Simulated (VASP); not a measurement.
# Sc7VN8 (Fm-3m) in VASP: a series of runs, part 2 of 2

VASP 6.6.1. The steps go on from the part before.

### Step 3. Single point, PBEsol

INCAR

```
SYSTEM = Sc7VN8
ALGO = Normal ; EDIFF = 1E-6
ENCUT = 520 ; GGA = PS
ISIF = 2 ; ISMEAR = 0
LASPH = .True. ; LCHARG = .True.
LELF = .True. ; LREAL = Auto
LVHAR = .True. ; LWAVE = .False.
NBANDS = 79 ; NELM = 100
PREC = Accurate ; SIGMA = 0.1
```

KPOINTS

```
k-points
0
Gamma
  8 8 8
  0 0 0
```

POSCAR

```
Sc7VN8
1.0
   -4.4040509606      4.4040509606      0.0000000000
   -4.4040509606      0.0000000000      4.4040509606
    0.0000000000      4.4040509606      4.4040509606
Sc V N
7 1 8
Direct
    0.0000000000      0.0000000000      0.0000000000
    0.5000000000      0.0000000000      0.0000000000
    0.0000000000      0.5000000000      0.0000000000
    0.0000000000      0.0000000000      0.5000000000
    0.5000000000      0.5000000000      0.0000000000
    0.5000000000      0.0000000000      0.5000000000
    0.0000000000      0.5000000000      0.5000000000
    0.5000000000      0.5000000000      0.5000000000
    0.7500000000      0.7500000000      0.7500000000
    0.2578306939      0.7421693061      0.7421693061
    0.7421693061      0.2578306939      0.7421693061
    0.7421693061      0.7421693061      0.2578306939
    0.2578306939      0.2578306939      0.7421693061
    0.2578306939      0.7421693061      0.2578306939
    0.7421693061      0.2578306939      0.2578306939
    0.2500000000      0.2500000000      0.2500000000
```

Potentials or basis: VASP PAW PBE potentials, release 64 (Sc_sv, V_sv, N).

On the command line:

```console
> cat potpaw_PBE.64/Sc_sv/POTCAR potpaw_PBE.64/V_sv/POTCAR potpaw_PBE.64/N/POTCAR > POTCAR
> mpirun -np 1 vasp_std > vasp.out
```

OUTCAR:

```text
SYSTEM = Sc7VN8
   EDIFF = 1E-6
   ENCUT = 520
   GGA = PS
   ISIF = 2
   ISMEAR = 0
   LASPH = .True.
   LREAL = Auto
   NELM = 100
   PREC = Accurate

 ion  position               nearest neighbor table
   1  0.000  0.000  0.000-  10 2.27  11 2.27  12 2.27  13 2.27  14 2.27  15 2.27   2 3.11   3 3.11
                             4 3.11   4 3.11   6 3.11   7 3.11   3 3.11   5 3.11   7 3.11   2 3.11
   2  0.500  0.000  0.000-   9 2.20  16 2.20  12 2.20  13 2.20  14 2.20  11 2.20   1 3.11   5 3.11
                             6 3.11   4 3.11   6 3.11   8 3.11   3 3.11   5 3.11   8 3.11   1 3.11
   3  0.000  0.500  0.000-   9 2.20  16 2.20  12 2.20  13 2.20  15 2.20  10 2.20   1 3.11   5 3.11
                             7 3.11   4 3.11   7 3.11   8 3.11   1 3.11   2 3.11   4 3.11   2 3.11
   4  0.000  0.000  0.500-   9 2.20  16 2.20  11 2.20  14 2.20  15 2.20  10 2.20   1 3.11   6 3.11
                             7 3.11   1 3.11   2 3.11   3 3.11   3 3.11   7 3.11   8 3.11   2 3.11
   5  0.500  0.500  0.000-   9 2.20  16 2.20  11 2.20  14 2.20  15 2.20  10 2.20   2 3.11   3 3.11
                             8 3.11   6 3.11   7 3.11   8 3.11   1 3.11   2 3.11   6 3.11   1 3.11
   6  0.500  0.000  0.500-   9 2.20  16 2.20  12 2.20  13 2.20  15 2.20  10 2.20   2 3.11   4 3.11
                             8 3.11   1 3.11   2 3.11   5 3.11   5 3.11   7 3.11   8 3.11   1 3.11
   7  0.000  0.500  0.500-   9 2.20  16 2.20  12 2.20  13 2.20  14 2.20  11 2.20   3 3.11   4 3.11
                             8 3.11   1 3.11   3 3.11   5 3.11   1 3.11   4 3.11   6 3.11   5 3.11
   8  0.500  0.500  0.500-  10 2.13  11 2.13  12 2.13  13 2.13  14 2.13  15 2.13   5 3.11   6 3.11
                             7 3.11   2 3.11   3 3.11   5 3.11   2 3.11   4 3.11   6 3.11   3 3.11
   9  0.750  0.750  0.750-   2 2.20   3 2.20   4 2.20   5 2.20   6 2.20   7 2.20
  10  0.258  0.742  0.742-   8 2.13   4 2.20   5 2.20   6 2.20   3 2.20   1 2.27
  11  0.742  0.258  0.742-   8 2.13   4 2.20   5 2.20   7 2.20   2 2.20   1 2.27
  12  0.742  0.742  0.258-   8 2.13   3 2.20   6 2.20   7 2.20   2 2.20   1 2.27
  13  0.258  0.258  0.742-   8 2.13   3 2.20   6 2.20   7 2.20   2 2.20   1 2.27
  14  0.258  0.742  0.258-   8 2.13   4 2.20   5 2.20   7 2.20   2 2.20   1 2.27
  15  0.742  0.258  0.258-   8 2.13   4 2.20   5 2.20   6 2.20   3 2.20   1 2.27
  16  0.250  0.250  0.250-   2 2.20   3 2.20   4 2.20   5 2.20   6 2.20   7 2.20

  LATTYP: Found a face centered cubic cell.
 ALAT       =     8.8081019212

  Lattice vectors:

[... 193 lines left out ...]
 maximum number of plane-waves:      4645
 NGX is ok and might be reduce to    48
   NGX = 23   NGY = 23   NGZ = 23

 number of electron     129.9999992 magnetization

 Free energy of the ion-electron system (eV)
  ---------------------------------------------------
  ext. energy  EPLUGINS =         0.00000000
  ---------------------------------------------------
  free energy    TOTEN  =      -155.66978024 eV

  energy without entropy =     -155.65483603  energy(sigma->0) =     -155.66230813

 E-fermi :   7.0140     XC(G=0): -12.5023

 val. band max:        6.9755105466   @ k =  -0.3750   0.3750   0.1250
 cond. band min:       7.0439012734   @ k =  -0.2500   0.1250   0.0000
 fundamental gap:      0.0683907268
 Fermi energy:         7.0140477947

 k-point     1 :       0.0000    0.0000    0.0000
  band No.  band energies     occupation
      1     -58.1608      2.00000
      2     -41.7780      2.00000
      3     -41.3645      2.00000
      4     -41.2824      2.00000
      5     -41.2824      2.00000
      6     -41.2824      2.00000
[... 1909 lines left out ...]
     76      10.0901      0.00000
     77      10.1483      0.00000

 [... further k-points ...]

 [bands above 77 left out]

------------------------ aborting loop because EDIFF is reached ----------------------------------------

  FORCE on cell =-STRESS in cart. coord.  units (eV):
  Direction    XX          YY          ZZ          XY          YZ          ZX
  --------------------------------------------------------------------------------------
  -------------------------------------------------------------------------------------
  Total        1.0732100      1.0732100      1.0732100      0.0000000      0.0000000      0.0000000
  in kB       10.0648731     10.0648731     10.0648731      0.0000000      0.0000000      0.0000000
  external PRESSURE =      10.0648731 kB  Pullay stress =       0.0000000 kB

 VOLUME and BASIS-vectors are now :
 -----------------------------------------------------------------------------
  energy-cutoff  :      520.00
  volume of cell :      170.84
      direct lattice vectors                 reciprocal lattice vectors
    -4.404050961  4.404050961  0.000000000    -0.113531838  0.113531838 -0.113531838
    -4.404050961  0.000000000  4.404050961    -0.113531838 -0.113531838  0.113531838
     0.000000000  4.404050961  4.404050961     0.113531838  0.113531838  0.113531838

 POSITION                                       TOTAL-FORCE (eV/Angst)
 -----------------------------------------------------------------------------------
      0.00000      0.00000      0.00000         0.000000      0.000000      0.000000
     -2.20203      2.20203      0.00000         0.000000      0.000000     -0.000000
     -2.20203      0.00000      2.20203         0.000000     -0.000000     -0.000000
      0.00000      2.20203      2.20203         0.000000     -0.000000     -0.000000
     -4.40405      2.20203      2.20203         0.000000     -0.000000      0.000000
     -2.20203      4.40405      2.20203         0.000000      0.000000      0.000000
[... 8 lines left out ...]
     -4.40405      4.40405      2.27100         0.000000      0.000000      0.011565
     -2.20203      2.20203      2.20203         0.000000     -0.000000     -0.000000
 -----------------------------------------------------------------------------------
    total drift:                               -0.000000      0.000000      0.000000

  FREE ENERGIE OF THE ION-ELECTRON SYSTEM (eV)
  ---------------------------------------------------
  free  energy   TOTEN  =      -155.6697802353 eV

  energy  without entropy=     -155.6548360264  energy(sigma->0) =     -155.66230813
```

stdout:

```text
POSCAR found type information on POSCAR ScV N
 POSCAR found :  3 types and      16 ions
 scaLAPACK will be used
 -----------------------------------------------------------------------------
|                                                                             |
|                                                                             |
|     You enforced a specific xc type in the INCAR file but a different       |
|     I HOPE YOU KNOW WHAT YOU ARE DOING!                                     |
|                                                                             |
 -----------------------------------------------------------------------------

 LDA part: xc-table for (Slater+PW92), standard interpolation
 POSCAR, INCAR and KPOINTS ok, starting setup
 FFT: planning ... GRIDC
 FFT: planning ... GRID_SOFT
 FFT: planning ... GRID
 WAVECAR not read
 entering main loop
```

Wall time 19 min (1 thread of AMD EPYC 7R13 (Zen 3), shared host); peak memory 0.44 GiB.

Results:

```
Free energy            : -155.6698 eV
Pressure               : 1.0 GPa
Largest force          : 0.012 eV/Å
Band gap on the k mesh : zero (bands 65 and 66 overlap by 1.20 eV)
```

Forces in eV/Å, atoms in the order of the input:
```
Sc   0.000  0.000  0.000
Sc   0.000  0.000  0.000
Sc   0.000  0.000  0.000
Sc   0.000  0.000  0.000
Sc   0.000  0.000  0.000
Sc   0.000  0.000  0.000
Sc   0.000  0.000  0.000
V    0.000  0.000  0.000
N    0.000  0.000  0.000
N    0.000  0.000 -0.012
N    0.000 -0.012  0.000
N    0.012  0.000  0.000
N   -0.012  0.000  0.000
N    0.000  0.012  0.000
N    0.000  0.000  0.012
N    0.000  0.000  0.000
```

Caveat: the PAW data sets were made with another functional, which shifts forces and pressure a little; the run has no spin polarisation. With open d or f shells a metallic result of PBEsol can be an artefact of self-interaction; +U or a hybrid may open a gap.
